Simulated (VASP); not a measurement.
# Si7Ni17 in VASP: single point with PBE

Aim: the single point of Si7Ni17 with PBE.

All numbers are computed with VASP 6.6.1; they aren't measurements. Logs are shortened: lines on timing, memory, paths and dates and some standing lists are left out, and cuts for length are marked.

**1. The cell of the first run**

The cell holds a disordered packing, 24 atoms: a = 6.901 Å, b = 6.468 Å, c = 6.770 Å, α = 94.14°, β = 84.12°, γ = 88.86°.

**2. Single point, PBE**

File INCAR:

```
ALGO = Normal ; EDIFF = 1E-6
ENCUT = 520 ; GGA = PE
GGA_COMPAT = F ; ISIF = 2
ISMEAR = -1 ; ISYM = 0
LASPH = T ; LCHARG = F
LREAL = F ; LWAVE = F
NBANDS = 117 ; NELM = 120
PREC = Accurate ; SIGMA = 0.2146
```

File KPOINTS:

```
Automatic mesh
0
Gamma
  1 1 1
  0.25 0.25 0.25
```

File POSCAR:

```
Si7Ni17
1.0
    6.8915930000      0.0729910000      0.3519140000
    0.0729910000      6.4630490000     -0.2413100000
    0.3519140000     -0.2413100000      6.7564740000
Ni Si
17 7
Direct
    0.7484937510      0.4422450318      0.0756770053
    0.1741095904      0.0915970374      0.4679688960
    0.4168945426      0.7617235702      0.8113559659
    0.1357583023      0.3528408092      1.0450730320
    0.4629477581      0.8505040508      0.4279407181
    0.4173005576      0.5019278204      0.1923429727
    0.5617937545      0.8048875568      0.1148506350
    0.1963997943      0.9877364146      0.1531899386
    0.4645036759      0.3813332886      0.8091886669
    0.2692629199      0.5235786077      0.5422774309
    0.8534463672      0.9461946963      0.3300757936
    0.9154242675      0.3084971531      0.7560853238
    0.4758269519      0.1636286721      0.1739058078
    0.6400639818      0.5559304098      0.4699489839
   -0.0713517653      0.8898597803      0.7009171868
    0.5817524881      0.1776336348      0.4871558637
    0.2693751131      0.0850938359      0.7543640544
    0.1403432583      0.6727481870      0.1799440222
    0.9715319171      0.5950819560      0.4777213002
    0.6832198628      0.5990579991      0.8001413239
    0.8995379098      0.0209924861      0.0055598102
    0.8619787882      0.2567883342      0.3478400405
    0.0687228725      0.5945773372      0.8462128199
    0.6422201697      0.0115577280      0.7767703578
```

Potentials or basis: VASP PAW PBE potentials, release 64 (Ni, Si).

On the command line:

```
> cat potpaw_PBE.64/Ni/POTCAR potpaw_PBE.64/Si/POTCAR > POTCAR
> mpirun -np 1 vasp_std > vasp.out
```

OUTCAR:

```text
EDIFF = 1E-6
   ENCUT = 520
   GGA = PE
   ISIF = 2
   ISMEAR = -1
   ISYM = 0
   LASPH = T
   LREAL = F
   NELM = 120
   PREC = Accurate

 ion  position               nearest neighbor table
   1  0.748  0.442  0.076-  20 2.27   6 2.36  12 2.44  22 2.45   7 2.64  13 2.70   4 2.71  14 2.74
                            23 2.81   9 2.81  21 2.89
   2  0.174  0.092  0.468-  17 2.11   8 2.18   5 2.49  22 2.61  15 2.63  11 2.65  12 2.78  13 2.80
                            16 2.89  10 2.90
   3  0.417  0.762  0.811-  20 2.09  24 2.27   7 2.38  17 2.38   9 2.47  10 2.60  23 2.65   5 2.69
                            14 2.87   8 2.92  18 3.08
   4  0.136  0.353  0.045-  18 2.20  23 2.21   6 2.46   8 2.56  12 2.60  17 2.61   9 2.65   1 2.71
                            21 2.74  22 2.76  13 2.87
   5  0.463  0.851  0.428-   7 2.16  14 2.29  16 2.31   2 2.49  10 2.64   3 2.69   6 2.71  13 2.75
                            17 2.79  11 2.80  24 2.91   8 2.92  18 3.11
   6  0.417  0.502  0.192-  18 2.20  13 2.21   7 2.29   1 2.36   4 2.46  10 2.48  14 2.56   9 2.64
                             5 2.71
   7  0.562  0.805  0.115-   5 2.16   6 2.29   3 2.38  13 2.38  20 2.49   1 2.64  11 2.74   8 2.74
                            24 2.75  21 2.80  18 3.05  14 3.07
   8  0.196  0.988  0.153-  18 2.10   2 2.18  13 2.27  21 2.38   4 2.56  11 2.57   7 2.74  17 2.81
                             5 2.92   3 2.92  22 3.00
   9  0.465  0.381  0.809-  20 2.08  17 2.39   3 2.47  16 2.51  10 2.57   6 2.64  24 2.65   4 2.65
                            14 2.81   1 2.81  13 2.94  23 3.01
  10  0.269  0.524  0.542-  19 2.19  23 2.37   6 2.48  14 2.57   9 2.57   3 2.60   5 2.64   2 2.90
                            18 2.91  16 3.05
  11  0.853  0.946  0.330-  22 2.01  21 2.28  16 2.48   8 2.57   2 2.65  15 2.66  19 2.69  18 2.70
                             7 2.74   5 2.80
  12  0.915  0.308  0.756-  23 2.23  20 2.43   1 2.44  21 2.60   4 2.60  15 2.70  24 2.72  19 2.74
                             2 2.78  17 2.81  22 2.82
  13  0.476  0.164  0.174-   6 2.21   8 2.27  16 2.31   7 2.38   1 2.70   5 2.75   2 2.80   4 2.87
                            24 2.91   9 2.94  22 3.07
  14  0.640  0.556  0.470-  20 2.28   5 2.29  19 2.31  22 2.48  16 2.50   6 2.56  10 2.57   1 2.74
[... 7 lines left out ...]
  18  0.140  0.673  0.180-   8 2.10   6 2.20   4 2.20  19 2.32  23 2.38  11 2.70  10 2.91   7 3.05
                             3 3.08   5 3.11  21 3.14
  19  0.972  0.595  0.478-  10 2.19  14 2.31  18 2.32  15 2.34  22 2.46  23 2.65  11 2.69  12 2.74
                            20 2.80
  20  0.683  0.599  0.800-   9 2.08   3 2.09   1 2.27  14 2.28  12 2.43   7 2.49  15 2.63  24 2.70
                            23 2.71  19 2.80
  21  0.900  0.021  0.006-  15 2.16  11 2.28   8 2.38  24 2.47  12 2.60  22 2.67   4 2.74   7 2.80
                             1 2.89  17 2.97  23 3.05  18 3.14
  22  0.862  0.257  0.348-  11 2.01  16 2.15   1 2.45  19 2.46  14 2.48   2 2.61  21 2.67   4 2.76
                            12 2.82   8 3.00  13 3.07
  23  0.069  0.595  0.846-   4 2.21  12 2.23  10 2.37  18 2.38  15 2.44  19 2.65   3 2.65  20 2.71
                             1 2.81   9 3.01  21 3.05
  24  0.642  0.012  0.777-  15 2.11   3 2.27  16 2.37  21 2.47  17 2.63   9 2.65  20 2.70  12 2.72
                             7 2.75  13 2.91   5 2.91
[... 136 lines left out ...]
   IMIX   =      4    mixing-type and parameters
     AMIX     =   0.40;   BMIX     =  1.00
     AMIX_MAG =   1.60;   BMIX_MAG =  1.00
  volume/ion in A,a.u.               =      12.49        84.27
  Fermi-wavevector in a.u.,A,eV,Ry     =   1.425849  2.694463 27.661250  2.033044
  Thomas-Fermi vector in A             =   2.546189
   LORBIT       =      0    0 simple, 1 ext, 2 COOP (PROOUT), +10 PAW based schemes
   GGA     = PE    functional components
   LHFCALC =     F    Hartree Fock is set to
   AEXX    =    0.0000 exact exchange contribution
   IVDW    =     0    specifies the selected vdW correction
   LEPSILON=     F    determine dielectric tensor
   LRPA    =     F    only Hartree local field effects (RPA)
 non-spin polarized calculation
  energy-cutoff  :      520.00
  volume of cell :      299.69
 maximum number of plane-waves:      8068
 NGX is ok and might be reduce to    54

 number of electron     198.0000025 magnetization

 Free energy of the ion-electron system (eV)
  ---------------------------------------------------
  ext. energy  EPLUGINS =         0.00000000
  ---------------------------------------------------
  free energy    TOTEN  =      -130.18504853 eV

  energy without entropy =     -126.82840539  energy(sigma->0) =     -128.50672696

 E-fermi :   8.9291     XC(G=0): -12.1691

 val. band max:        8.8333895536   @ k =   0.2500   0.2500   0.2500
 cond. band min:       8.9877712925   @ k =   0.2500   0.2500   0.2500
 fundamental gap:      0.1543817388
 Fermi energy:         8.9290612164

 k-point     1 :       0.2500    0.2500    0.2500
  band No.  band energies     occupation
      1      -2.7796      2.00000
      2      -1.7526      2.00000
      3      -1.1793      2.00000
      4      -0.2388      2.00000
      5       0.1974      2.00000
      6       1.1192      2.00000
[... 103 lines left out ...]
    110      10.6982      0.00053
    111      10.8710      0.00023
 [bands above 111 left out]

------------------------ aborting loop because EDIFF is reached ----------------------------------------

  FORCE on cell =-STRESS in cart. coord.  units (eV):
  Direction    XX          YY          ZZ          XY          YZ          ZX
  --------------------------------------------------------------------------------------
  -------------------------------------------------------------------------------------
  Total       -3.4672669     10.3173622      4.2873389     -0.1030063      3.8082668      0.8939030
  in kB      -18.5365325     55.1581768     22.9207613     -0.5506875     20.3595697      4.7789407
  external PRESSURE =      19.8474685 kB  Pullay stress =       0.0000000 kB

 VOLUME and BASIS-vectors are now :
 -----------------------------------------------------------------------------
  energy-cutoff  :      520.00
  volume of cell :      299.69
      direct lattice vectors                 reciprocal lattice vectors
     6.891593000  0.072991000  0.351914000     0.145515308 -0.001928947 -0.007648124
     0.072991000  6.463049000 -0.241310000    -0.001928947  0.154957906  0.005634850
     0.351914000 -0.241310000  6.756474000    -0.007648124  0.005634850  0.148605801

 POSITION                                       TOTAL-FORCE (eV/Angst)
 -----------------------------------------------------------------------------------
      5.21723      2.89462      0.66800         0.712838     -0.473945      0.730909
      1.37126      0.49178      3.20099        -1.170632      1.372644     -0.510960
      3.21419      4.75770      5.44480        -2.220892      0.446082     -0.423775
      0.97721      2.27946      0.26717        -0.315473     -1.451025      0.224657
      3.40313      5.42737      2.84905        -1.223739      0.235734      1.444889
      2.98019      3.22803      1.32529        -0.369076      0.491931      0.597846
[... 16 lines left out ...]
      0.81480      3.64360      5.59812         0.337889      0.727793     -1.152035
      4.70012     -0.06587      5.47145        -2.771985      1.478933     -0.017578
 -----------------------------------------------------------------------------------
    total drift:                               -0.000955     -0.000828     -0.000879

  FREE ENERGIE OF THE ION-ELECTRON SYSTEM (eV)
  ---------------------------------------------------
  free  energy   TOTEN  =      -130.1850485255 eV

  energy  without entropy=     -126.8284053884  energy(sigma->0) =     -128.50672696
```

OSZICAR:

```text
N       E                     dE             d eps       ncg     rms          rms(c)
DAV:   1     0.164435402380E+04    0.16444E+04   -0.84780E+04   234   0.216E+03
DAV:   2     0.533494464414E+02   -0.15910E+04   -0.15464E+04   234   0.476E+02
DAV:   3    -0.137371106548E+03   -0.19072E+03   -0.17175E+03   234   0.191E+02
[... 20 lines left out ...]
DAV:  24    -0.130185091137E+03   -0.16040E-04   -0.31290E-04   284   0.230E-01    0.840E-02
DAV:  25    -0.130185056186E+03    0.34951E-04   -0.22281E-04   247   0.225E-01    0.311E-02
DAV:  26    -0.130185052788E+03    0.33982E-05   -0.38274E-05   340   0.819E-02    0.257E-02
DAV:  27    -0.130185048402E+03    0.43860E-05   -0.16828E-05   287   0.634E-02    0.155E-02
DAV:  28    -0.130185048525E+03   -0.12379E-06   -0.54096E-06   189   0.313E-02
   1 F= -.13018505E+03 E0= -.12850673E+03  d E =-.335664E+01
```

It took 2.8 min on 1 thread of Intel Xeon 8481C, shared host; peak memory 0.34 GiB.

What came out:

```
Free energy   : -130.1850 eV
Pressure      : 2.0 GPa
Largest force : 3.805 eV/Å
```

Forces on the atoms (eV/Å):
```
Ni   0.713 -0.474  0.731
Ni  -1.171  1.373 -0.511
Ni  -2.221  0.446 -0.424
Ni  -0.315 -1.451  0.225
Ni  -1.224  0.236  1.445
Ni  -0.369  0.492  0.598
Ni   1.502  0.565 -1.709
Ni  -0.293  0.263 -2.239
Ni  -0.802 -1.589  0.418
Ni   0.373 -0.357  0.299
Ni   0.075 -3.804  0.034
Ni  -0.282 -1.211 -1.096
Ni   0.835 -0.258 -0.987
Ni   0.672 -0.952 -0.338
Ni   1.756 -0.701 -1.048
Ni  -1.075  0.312  1.430
Ni   0.623 -0.100  2.034
Si   0.262  0.183  0.583
Si  -1.104  0.309  0.635
Si   2.975  0.701  0.451
Si   0.567  0.961  1.140
Si   0.938  2.848 -0.501
Si   0.338  0.728 -1.152
Si  -2.772  1.479 -0.018
```

Caveat: the k points lie up to 0.97 Å⁻¹ apart, too coarse for converged energies, forces and pressures; the atoms stand as in a frame of molecular dynamics. Spin polarisation is off, so any magnetic state and its effect on volume and gap are missing.
